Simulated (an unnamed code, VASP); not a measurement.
Al2O3: VASP beside the unnamed code

```
CELL_PARAMETERS angstrom
2.34808 1.35566 4.27332
-2.34808 1.35566 4.27332
0.00000 -2.71133 4.27332
ATOMIC_POSITIONS crystal
Al 0.35197 0.35197 0.35197
Al 0.14803 0.14803 0.14803
Al 0.64803 0.64803 0.64803
Al 0.85197 0.85197 0.85197
O 0.55680 0.94320 0.25000
O 0.25000 0.55680 0.94320
O 0.94320 0.25000 0.55680
O 0.44320 0.05680 0.75000
O 0.75000 0.44320 0.05680
O 0.05680 0.75000 0.44320
```

Change from the starting cell: volume scaled by 0.96, ions relaxed.

Alike in both runs: functional PBE; k mesh 8 × 8 × 8; occupations fermi-dirac, width 0.02 eV; no spin polarisation.

The unnamed code relaxed the structure, and its values are those at the end. VASP's run is a single point on that final structure, the one shown.

|  | VASP | unnamed code |
| --- | --- | --- |
| version | VASP 6.6.1 | unnamed code |
| potentials or method | VASP PAW PBE potentials, release 64 (Al, O) | plane-wave PAW, scalar-relativistic |
| plane-wave cutoff (eV) | 520 | 420 |
| valence electrons in the cell | 48 | 48 |

The unnamed code gave:

```
gap on the k mesh at the Fermi level (eV) : 6.74
pressure (GPa)                            : 18.8
rms of the force components (eV/Å)        : 0.007
```

Q: What did VASP give for the same quantities?

A: gap on the k mesh at the Fermi level (eV): 6.74; pressure (GPa): 18.7; rms of the force components (eV/Å): 0.006.

The unnamed code's warnings: stress scf threshold loose.

Run times:

|  | VASP | unnamed code |
| --- | --- | --- |
| wall time | not given | 5.7 s |
| run on | 1 core | 4 threads |
| processor | Intel Xeon 6975P-C (Granite Rapids) | Intel Xeon Platinum 8488C (Sapphire Rapids) |
| launch command | `mpirun -np 1 vasp_std > vasp.out` | `dft run input.yaml --threads 4 --pin off --max-ram 8192MiB --backend cpu --events-out ev --progress --plain --runs-dir out` |

Each run was timed once on a shared host, so it is rough. The unnamed code's time covers its whole relaxation, of 2 steps. The unnamed code was a development build. These times show the scale of the cost.
